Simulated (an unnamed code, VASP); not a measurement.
# One calculation of SiC3, two programs

```
CELL_PARAMETERS angstrom
3.18530 0.00000 0.00000
0.00000 3.18530 0.00000
0.00000 0.00000 3.18530
ATOMIC_POSITIONS crystal
Si 0.50000 0.50000 0.50000
C 0.00000 0.00000 0.50000
C 0.50000 0.00000 0.00000
C 0.00000 0.50000 0.00000
```

Alike in both runs: task relaxation of cell and atoms; functional PBE; k mesh 6 × 6 × 6; occupations gaussian, width 0.1 eV; no spin polarisation.

```csv
,VASP,unnamed code
version,VASP 6.6.1,unnamed code
potentials or method,"VASP PAW PBE potentials, release 64 (Si, C)","scalar-relativistic, plane waves, PAW"
plane-wave cutoff (eV),600,420
valence electrons in the cell,16,16
```

|  | VASP | unnamed code | unnamed code less VASP |
| --- | --- | --- | --- |
| gap on the k mesh at the Fermi level, each at its own relaxed structure (eV) | none | none | - |
| relaxed volume (Å³/atom) | 8.30 | 8.29 | -0.011 |
| relaxed length of the cell vector where the two differ most in proportion (Å) | 3.214 | 3.212 | -0.0014 |

A gap of «none» marks a metal or a gap that the smearing closes.

Run times:

|  | VASP | unnamed code |
| --- | --- | --- |
| wall time | not given | 4.2 s |
| run on | 1 core | 1 thread |
| processor | Intel Xeon 8481C | Intel Xeon at 2.7 GHz |
| launch command | `mpirun -np 1 vasp_std > vasp.out` | `dft run input.yaml --threads 1 --pin off --max-ram 2560MiB --backend cpu --events-out ev --progress --plain --runs-dir out` |

Each run was timed once on a shared host, so it is rough. The unnamed code's time covers its whole relaxation, of 4 steps. The unnamed code was a development build.
